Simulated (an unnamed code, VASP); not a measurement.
## SbAs in VASP and in the unnamed code

File INCAR:

```
PREC = Accurate ; ENCUT = 400
EDIFF = 1E-6 ; ISMEAR = 0
SIGMA = 0.05 ; LREAL = F
LASPH = T ; NELM = 120
ALGO = Normal ; ISIF = 2
LWAVE = F ; LCHARG = T
LDIPOL = T ; IDIPOL = 3
DIPOL = 0.5 0.5 0.256 ; GGA = PE
IVDW = 12 ; LELF = T
LVHAR = T ; LVACPOTAV = T
NBANDS = 22 ; GGA_COMPAT = F
NELMDL = -8
```

KPOINTS

```
regular mesh
0
Gamma
  9 9 1
```

File POSCAR:

```
SbAs
1.0
    3.8235738405      0.0000000000      0.0000000000
   -1.9117869203      3.3113120791      0.0000000000
    0.0000000000      0.0000000000     20.5389611575
As Sb
1 1
Direct
    0.3333333333      0.6666666667      0.2930761947
    0.6666666667      0.3333333333      0.2190957939
```

Input for the unnamed code:

```yaml
crystal:
  lattice:
    - [3.8235738405, 0.0, 0.0]
    - [-1.9117869203, 3.3113120791, 0.0]
    - [0.0, 0.0, 20.5389611575]
  atoms:
    - { symbol: As, position: [0.3333333333, 0.6666666667, 0.2930761947] }
    - { symbol: Sb, position: [0.6666666667, 0.3333333333, 0.2190957939] }
kpoints:
  mp_grid: { grid: [9, 9, 1] }
hamiltonian:
  xc: pbe
  dispersion: d3bj
scf:
  occupations: { method: gaussian, width: 0.05 }
output:
  forces: true
  eigenvalues: true
efield:
  axis: 3
  dipole_correction: true
  ramp_width: 0.04
accuracy: high
```

Alike in both runs: task single point; functional PBE; dispersion D3(BJ); k mesh 9 × 9 × 1; occupations gaussian, width 0.05 eV; no spin polarisation.

|  | VASP | unnamed code |
| --- | --- | --- |
| version | VASP 6.6.1 | unnamed code |
| potentials or method | VASP PAW PBE potentials, release 64 (As_d, Sb_d_GW) | scalar-relativistic, plane waves, PAW |
| plane-wave cutoff (eV) | 400 | 420 |
| valence electrons in the cell | 30 | 30 |

The unnamed code gave:

* gap on the k mesh at the Fermi level (eV): 1.40
* rms of the force components (eV/Å): 0.000

Question: Which values does VASP return?

Answer: gap on the k mesh at the Fermi level (eV): 1.41; rms of the force components (eV/Å): 0.006.

Atom by atom the forces differ by 0.006 eV/Å (rms over components).

Neither program's run includes spin-orbit coupling.

Time and hardware:

- unnamed code: 6 s of wall time on 1 thread of an Intel Xeon Platinum 8175M (Skylake/Cascade Lake), started by `dft run input.yaml --threads 1 --pin off --max-ram 3072MiB --backend cpu --events-out ev --progress --plain --runs-dir out`.

Each run was timed once on a host shared with other jobs, which can slow it. A run may also have computed things that aren't shown. The unnamed code was a development build. These times show the scale of the cost.
